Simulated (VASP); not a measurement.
Set up this calculation in VASP 6.6.1, as the native input.

* Task: single point
* Functional: PBEsol
* Potentials or basis: VASP PAW PBE potentials, release 64 (Nb_sv)
* Cutoff: 520 eV
* k mesh: 10 × 10 × 1
* Occupations: fermi-dirac, width 0.05 eV
* Spin: no spin polarisation
* Dipole correction: yes
* Further INCAR settings: ALGO = Normal; EDIFF = 1e-06; NBANDS = 26

The structure of Nb lies in POSCAR:

```
Nb
1.0
    3.2722439174      0.0000000000      0.0000000000
    0.0000000000      3.2722439174      0.0000000000
    0.0000000000      0.0000000000     19.2722000000
Nb
3
Direct
    0.0000000000      0.0000000000      0.4258375869
    0.5000000000      0.5000000000      0.5000000343
    0.0000000000      0.0000000000      0.5741623788
```

These files were run (other wordings do the same):

INCAR

```
ALGO     = Normal         # electronic algorithm
DIPOL    = 0.5 0.5 0.500
EDIFF    = 1E-6           # SCF threshold, eV
ENCUT    = 520            # plane-wave cutoff, eV
GGA      = PS             # functional
IDIPOL   = 3            
ISIF     = 2              # what is computed and relaxed
ISMEAR   = -1             # smearing method
LASPH    = T              # aspherical terms in the spheres
LCHARG   = F              # write CHGCAR
LDIPOL   = T            
LREAL    = F              # projectors in reciprocal space
LWAVE    = F              # write WAVECAR
NBANDS   = 26             # bands
NELM     = 60             # most SCF steps
PREC     = Accurate       # precision mode
SIGMA    = 0.05           # smearing width, eV
```

KPOINTS

```
k-points
0
Gamma
  10 10 1
```

Potentials or basis: VASP PAW PBE potentials, release 64 (Nb_sv).

Run with:

```console
$ cat potpaw_PBE.64/Nb_sv/POTCAR > POTCAR
$ mpirun -np 1 vasp_std > vasp.out
```

Results of the run:

```
Largest force : 0.016 eV/Å
```

Caveat: the PAW data sets were made with another functional, which shifts forces and pressure a little.

Wall time 58 s on 1 thread of Intel(R) Xeon(R) 6975P-C (Granite Rapids) (shared host), peak memory 0.3 GiB.
